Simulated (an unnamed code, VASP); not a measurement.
Si3As2 in VASP and in the unnamed code

```
CELL_PARAMETERS angstrom
2.49504 -4.20016 0.00000
2.49504 4.20016 0.00000
0.00000 0.00000 5.44058
ATOMIC_POSITIONS crystal
Si 0.00000 0.50000 0.50000
Si 0.50000 0.00000 0.50000
Si 0.50000 0.50000 0.00000
As 0.00000 0.00000 0.00000
As 0.00000 0.00000 0.50000
```

Alike in both runs: task relaxation of cell and atoms; functional PBE; k mesh 10 × 10 × 8; occupations gaussian, width 0.1 eV; no spin polarisation.

|  | VASP | unnamed code |
| --- | --- | --- |
| version | VASP 6.6.1 | unnamed code |
| potentials or method | VASP PAW PBE potentials, release 64 (Si, As) | scalar-relativistic, plane waves, PAW |
| plane-wave cutoff (eV) | 600 | 420 |
| valence electrons in the cell | 22 | 42 |

|  | VASP | unnamed code | unnamed code less VASP |
| --- | --- | --- | --- |
| gap on the k mesh at the Fermi level, each at its own relaxed structure (eV) | none | none | - |
| relaxed volume (Å³/atom) | 22.83 | 22.76 | -0.068 |
| relaxed length of the cell vector where the two differ most in proportion (Å) | 5.296 | 5.289 | -0.0075 |

A gap of «none» marks a metal or a gap that the smearing closes. VASP's potentials hold 22 valence electrons a cell and the unnamed code's 42, so a difference there can come from the potentials and not from the codes.

Run times:

- unnamed code: 238 s of wall time on 1 thread of an Intel Xeon at 2.7 GHz, started by `dft run input.yaml --threads 1 --pin off --max-ram 2560MiB --backend cpu --events-out ev --progress --plain --runs-dir out`.

Each run was timed once on a shared host, so it is rough. The unnamed code's time covers its whole relaxation, of 6 steps. The unnamed code was a development build. These times show the scale of the cost.
